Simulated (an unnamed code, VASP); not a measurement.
## TlBr in VASP and in the unnamed code

The input INCAR:

```
ALGO = Normal
EDIFF = 1E-6
ENCUT = 500
GGA_COMPAT = F
ISIF = 2
ISMEAR = -1
LASPH = T
LCHARG = F
LREAL = F
LWAVE = F
NBANDS = 17
NELM = 120
PREC = Accurate
SIGMA = 0.05
```

KPOINTS

```
k-points
0
Gamma
  7 7 7
```

File POSCAR:

```
TlBr
1.0
    3.8987527127      0.0000000000      0.0000000000
    0.0000000000      3.8987527127      0.0000000000
    0.0000000000      0.0000000000      3.8987527127
Tl Br
1 1
Direct
    0.0000000000      0.0000000000      0.0000000000
    0.5000000000      0.5000000000      0.5000000000
```

input.yaml

```yaml
crystal:
  lattice:
    - [3.8987527127, 0.0, 0.0]
    - [0.0, 3.8987527127, 0.0]
    - [0.0, 0.0, 3.8987527127]
  atoms:
    - { symbol: Tl, position: [0.0, 0.0, 0.0] }
    - { symbol: Br, position: [0.5, 0.5, 0.5] }
hamiltonian:
  xc: lda
  pseudopotentials: { kind: paw }
kpoints:
  mp_grid: { grid: [7, 7, 7] }
scf:
  occupations: { method: fermi_dirac, width: 0.05 }
output:
  forces: true
  stress: true
  eigenvalues: true
```

Alike in both runs: task single point; functional LDA; k mesh 7 × 7 × 7; occupations fermi-dirac, width 0.05 eV; no spin polarisation.

```csv
,VASP,unnamed code
version,VASP 6.6.1,unnamed code
potentials or method,"VASP PAW LDA potentials, release 64 (Tl_d, Br)",unnamed-code PAW
plane-wave cutoff (eV),500,420
valence electrons in the cell,20,20
```

VASP gave:

* gap on the k mesh at the Fermi level (eV): 2.04
* least direct gap on the mesh (eV): 2.04
* pressure (GPa): -1.3

Q: Which values does the unnamed code return?

A: gap on the k mesh at the Fermi level (eV): 2.06; least direct gap on the mesh (eV): 2.06; pressure (GPa): -1.4.

LDA's correlation is that of Perdew and Zunger in VASP and of Perdew and Wang (1992) in the unnamed code.

Neither program's run includes spin-orbit coupling. Noted on the unnamed code's run: odd divisions of the mesh miss points on the zone boundary, where band edges often lie, so the gap on the mesh can be too wide.

Cost of the runs:

|  | VASP | unnamed code |
| --- | --- | --- |
| wall time | not given | 0.87 s |
| run on | 1 core | 1 thread |
| processor | Intel Xeon 8259CL | Intel Xeon at 2.3 GHz |
| launch command | `mpirun -np 1 vasp_std > vasp.out` | `dft run input.yaml --threads 1 --pin off --max-ram 3584MiB --backend cpu --events-out ev --progress --plain --runs-dir out` |

Each time is that of a single run on a host shared with other jobs, which can slow it. A run may also have computed things that aren't shown. The unnamed code was a development build. These times show the scale of the cost.
